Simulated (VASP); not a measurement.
# GaN in VASP: single point with PBE+D3(BJ)

Aim: the single point of GaN with PBE+D3(BJ).

All numbers are computed with VASP 6.6.1; they aren't measurements. Logs are shortened: lines on timing, memory, paths and dates and some standing lists are left out, and cuts for length are marked.

## (1) The cell of the first run

The cell holds a slab with vacuum, 4 atoms: a = 3.207 Å, b = 3.207 Å, c = 17.500 Å, α = 90.00°, β = 90.00°, γ = 120.00°.

## (2) Single point, PBE+D3(BJ) (layers slid over each other)

Contents of INCAR:

```
  PREC = Accurate
  ENCUT = 520
  EDIFF = 1E-6
  ISMEAR = 0
  SIGMA = 0.05
  LREAL = F
  LASPH = T
  NELM = 120
  ALGO = Normal
  ISIF = 2
  LWAVE = F
  LCHARG = F
  LDIPOL = T
  IDIPOL = 3
  DIPOL = 0.5 0.5 0.383
  GGA = PE
  IVDW = 12
  NBANDS = 26
  GGA_COMPAT = F
  NELMDL = -8
```

Contents of KPOINTS:

```
Automatic mesh
0
Gamma
  9 9 1
```

Contents of POSCAR:

```
GaN
1.0
    3.2065727982      0.0000000000      0.0000000000
   -1.6032863991      2.7769735023      0.0000000000
    0.0000000000      0.0000000000     17.5000000000
Ga N
2 2
Direct
    0.3333333333      0.6666666667      0.2571428571
    0.8333333333      1.0000000000      0.5085714286
    0.6666666667      0.3333333333      0.2571428571
    0.5000000000      1.3333333333      0.5085714286
```

Potentials or basis: VASP PAW PBE potentials, release 64 (Ga_d, N).

Started as:

```console
$ cat potpaw_PBE.64/Ga_d/POTCAR potpaw_PBE.64/N/POTCAR > POTCAR
$ mpirun -np 1 vasp_std > vasp.out
```

OUTCAR:

```text
PREC = Accurate
   ENCUT = 520
   EDIFF = 1E-6
   ISMEAR = 0
   LREAL = F
   LASPH = T
   NELM = 120
   ISIF = 2
   GGA = PE
   IVDW = 12
   NELMDL = -8
 IVDW          = 12

 ion  position               nearest neighbor table
   1  0.333  0.667  0.257-   3 1.85   3 1.85   3 1.85
   2  0.833  0.000  0.509-   4 1.85   4 1.85   4 1.85
   3  0.667  0.333  0.257-   1 1.85   1 1.85   1 1.85
   4  0.500  0.333  0.509-   2 1.85   2 1.85   2 1.85

  LATTYP: Found a hexagonal cell.
 ALAT       =     3.2065727982
 C/A-ratio  =     5.4575402155

  Lattice vectors:

 A1 = (   3.2065727982,   0.0000000000,   0.0000000000)
 A2 = (  -1.6032863991,   2.7769735023,   0.0000000000)
 A3 = (   0.0000000000,   0.0000000000,  17.5000000000)

Analysis of symmetry for initial positions (statically):
=====================================================================
 Subroutine PRICEL returns:
 Original cell was already a primitive cell.

 Routine SETGRP: Setting up the symmetry group for a
 hexagonal supercell.

 Subroutine GETGRP returns: Found  2 space group operations
 (whereof  1 operations were pure point group operations)
 out of a pool of 24 trial point group operations.

The static configuration has the point symmetry C_1 .
 The point group associated with its full space group is S_2 .

Analysis of symmetry for dynamics (positions and initial velocities):
=====================================================================
 Subroutine PRICEL returns:
 Original cell was already a primitive cell.

 Routine SETGRP: Setting up the symmetry group for a
 hexagonal supercell.

 Subroutine GETGRP returns: Found  2 space group operations
 (whereof  1 operations were pure point group operations)
 out of a pool of 24 trial point group operations.

The dynamic configuration has the point symmetry C_1 .
 The point group associated with its full space group is S_2 .

 Subroutine INISYM returns: Found  2 space group operations
 (whereof  1 operations are pure point group operations),
 and found     1 'primitive' translations

----------------------------------------------------------------------------------------

                                     Primitive cell

  volume of cell :     155.8299

  direct lattice vectors                    reciprocal lattice vectors
     3.206572798  0.000000000  0.000000000     0.311859441  0.180052132  0.000000000
[... 94 lines left out ...]
   IBRION =     -1    ionic relax: 0-MD 1-quasi-New 2-CG
   NFREE  =      0    steps in history (QN), initial steepest desc. (CG)
   ISIF   =      2    stress and relaxation
   ISYM   =      2    0-nonsym 1-usesym 2-fastsym
   POTIM  = 0.5000    time-step for ionic-motion
   TEBEG  =    0.0;   TEEND  =   0.0 temperature during run
   PSTRESS=    0.0 pullay stress
   NELECT =      36.0000    total number of electrons
   NUPDOWN=      -1.0000    fix difference up-down
   EMIN   =  10.00;   EMAX   =-10.00  energy-range for DOS
   EFERMI =   0.00;   METHOD = LEGACY
   ISMEAR =     0;   SIGMA  =   0.05  broadening in eV -4-tet -1-fermi 0-gaus
   EFERMI_NEDOS =   21; number of points for ismear=-14 and -15
   IALGO  =     38    algorithm
   IMIX   =      4    mixing-type and parameters
     AMIX     =   0.40;   BMIX     =  1.00
     AMIX_MAG =   1.60;   BMIX_MAG =  1.00
  volume/ion in A,a.u.               =      38.96       262.90
  Fermi-wavevector in a.u.,A,eV,Ry     =   1.004520  1.898268 13.729108  1.009061
  Thomas-Fermi vector in A             =   2.137141
   LORBIT       =      0    0 simple, 1 ext, 2 COOP (PROOUT), +10 PAW based schemes
   GGA     = PE    functional components
   LHFCALC =     F    Hartree Fock is set to
   AEXX    =    0.0000 exact exchange contribution
   IVDW    =    12    specifies the selected vdW correction
   LEPSILON=     F    determine dielectric tensor
   LRPA    =     F    only Hartree local field effects (RPA)
 non-spin polarized calculation
 Gauss-broadening in eV      SIGMA  =   0.05
  energy-cutoff  :      520.00
  volume of cell :      155.83
 maximum number of plane-waves:      4254
   NGX = 11   NGY = 11   NGZ = 65

 number of electron      35.9999985 magnetization

 dipolmoment           0.000000      0.000000     -0.000003 electrons x Angstroem

 Free energy of the ion-electron system (eV)
  ---------------------------------------------------
  ext. energy  EPLUGINS =         0.00000000
  ---------------------------------------------------
  free energy    TOTEN  =       -22.91251371 eV

  energy without entropy =      -22.91251371  energy(sigma->0) =      -22.91251371

 E-fermi :  -2.0035     XC(G=0):  -4.5938

 val. band max:       -2.2282936279   @ k =   0.3333   0.3333   0.0000
 cond. band min:      -0.3874850652   @ k =   0.0000   0.0000   0.0000
 fundamental gap:      1.8408085627
 Fermi energy:        -2.0034805334

 k-point     1 :       0.0000    0.0000    0.0000
  band No.  band energies     occupation
      1     -17.5811      2.00000
      2     -17.5727      2.00000
      3     -15.6511      2.00000
      4     -15.6511      2.00000
      5     -15.6510      2.00000
      6     -15.6510      2.00000
[... 685 lines left out ...]
     25       6.3358      0.00000
     26       7.1337      0.00000

 [... further k-points ...]

------------------------ aborting loop because EDIFF is reached ----------------------------------------

 vacuum level on the upper side and lower side of the slab       (xc-potential included)        -0.131        -0.131

 Edisp (eV)   -0.45095

 E8    (eV) :    -0.1857

  FORCE on cell =-STRESS in cart. coord.  units (eV):
  Direction    XX          YY          ZZ          XY          YZ          ZX
  --------------------------------------------------------------------------------------
  -------------------------------------------------------------------------------------
  Total      -0.20000    -0.21263    -0.29370     0.01200     0.01300    -0.03726
  in kB      -2.05627    -2.18615    -3.01970     0.12340     0.13365    -0.38305
  external pressure =       -2.42 kB  Pullay stress =        0.00 kB

 VOLUME and BASIS-vectors are now :
 -----------------------------------------------------------------------------
  energy-cutoff  :      520.00
  volume of cell :      155.83
      direct lattice vectors                 reciprocal lattice vectors
     3.206572798  0.000000000  0.000000000     0.311859441  0.180052132  0.000000000
    -1.603286399  2.776973502  0.000000000     0.000000000  0.360104264  0.000000000
     0.000000000  0.000000000 17.500000000     0.000000000  0.000000000  0.057142857

 POSITION                                       TOTAL-FORCE (eV/Angst)
 -----------------------------------------------------------------------------------
     -0.00000      1.85132      4.50000        -0.001027     -0.002068      0.056046
      2.67214      0.00000      8.90000         0.001027      0.002068     -0.056046
      1.60329      0.92566      4.50000         0.009646     -0.000865      0.004144
      1.06886      0.92566      8.90000        -0.009646      0.000865     -0.004144
 -----------------------------------------------------------------------------------
    total drift:                               -0.000000      0.000000     -0.000306

  FREE ENERGIE OF THE ION-ELECTRON SYSTEM (eV)
  ---------------------------------------------------
  free  energy   TOTEN  =       -23.3634613110 eV

  energy  without entropy=      -23.3634613110  energy(sigma->0) =      -23.36346131

 vacuum level on the upper side and lower side of the slab         2.945         2.945
```

stdout:

```text
POSCAR found type information on POSCAR GaN
 POSCAR found :  2 types and       4 ions
 scaLAPACK will be used
 LDA part: xc-table for (Slater+PW92), standard interpolation
 POSCAR, INCAR and KPOINTS ok, starting setup
 FFT: planning ... GRIDC
 FFT: planning ... GRID_SOFT
 FFT: planning ... GRID
 WAVECAR not read
 entering main loop
```

It took 3.7 min on 1 thread of Intel Xeon 8481C, shared host; peak memory 0.35 GiB.

Results:

```yaml
Free_energy: -23.3635 eV
Largest_force: 0.056 eV/Å
Band_gap_on_the_k_mesh: 1.84 eV (least direct gap 2.20 eV)
Dispersion_energy_per_atom: -0.113 eV
```

Forces on the atoms (eV/Å):
```
Ga  -0.001 -0.002  0.056
Ga   0.001  0.002 -0.056
N    0.010 -0.001  0.004
N   -0.010  0.001 -0.004
```

Caveat: the cell differs from its parent crystal (layers slid over each other).
